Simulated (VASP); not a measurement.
**CmPd3: single point with PBE+U**

CmPd3:

```
Cm Pd
1.0
     4.28235    0.00000    0.00000
     0.00000    4.28235    0.00000
     0.00000    0.00000    4.28235
Cm Pd
1 3
Direct
  0.00000 0.00000 0.00000
  0.00000 0.50000 0.50000
  0.50000 0.50000 0.00000
  0.50000 0.00000 0.50000
```

```
Program             : VASP 6.6.1
Task                : single point
Functional          : PBE
Potentials or basis : VASP PAW PBE potentials, release 64 (Cm, Pd)
Cutoff              : 520 eV
k mesh              : 4 × 4 × 4
Occupations         : gaussian, width 0.05 eV
Spin                : collinear spin
Starting moments    : [7.0, 0.0, 0.0, 0.0] μB
Hubbard terms       : Cm f U = 4.0 eV
```

```json
{
  "Pressure": "-8.0 GPa",
  "Net moment": "-0.91 μB per cell",
  "Site moments": "Cm -1.00; Pd +0.04 μB",
  "Valence electrons inside the program's atomic spheres": "Cm 16.22; Pd 9.31"
}
```

Levels at points of the mesh, in eV from the Fermi level:
Spin up:
```
           k point  band 21  band 22  band 23  band 24  band 25  band 26
(0.00, 0.00, 0.00)    -0.52    -0.52    -0.52     1.71     1.71     1.71
(0.50, 0.00, 0.00)    -1.58    -1.56    -1.08    -0.52     2.01     2.01
(0.50, 0.50, 0.00)    -1.73    -1.52    -1.35    -1.10     1.51     1.51
(0.50, 0.50, 0.50)    -0.79    -0.79     0.28     1.51     1.51     1.51
```
Spin down:
```tsv
k point	band 22	band 23	band 24	band 25	band 26	band 27
(0.00, 0.00, 0.00)	-0.51	-0.51	-0.51	1.47	1.48	1.48
(0.50, 0.00, 0.00)	-1.59	-1.52	-1.20	-0.51	1.66	1.73
(0.50, 0.50, 0.00)	-1.91	-1.91	-1.51	-1.19	1.29	1.29
(0.50, 0.50, 0.50)	-0.78	-0.78	0.84	1.64	1.64	1.64
```

Eigenvalues of the final occupation matrices:
```csv
site,spin,trace,eigenvalues
site 1 f,1,3.03,0.01 0.01 0.01 0.02 0.99 0.99 0.99
site 1 f,2,4.05,0.03 0.03 0.03 0.99 0.99 0.99 0.99
```

It took 74 s on 1 thread of Intel(R) Xeon(R) 6975P-C (Granite Rapids), with other jobs on the host, peak memory 0.23 GiB.

Caveat: the k points lie up to 0.37 Å⁻¹ apart; the magnetic or orbital state may not be the lowest; spin-orbit coupling is left out, which moves the levels of the heavy elements; the U is typed as a test and isn't derived for this compound.
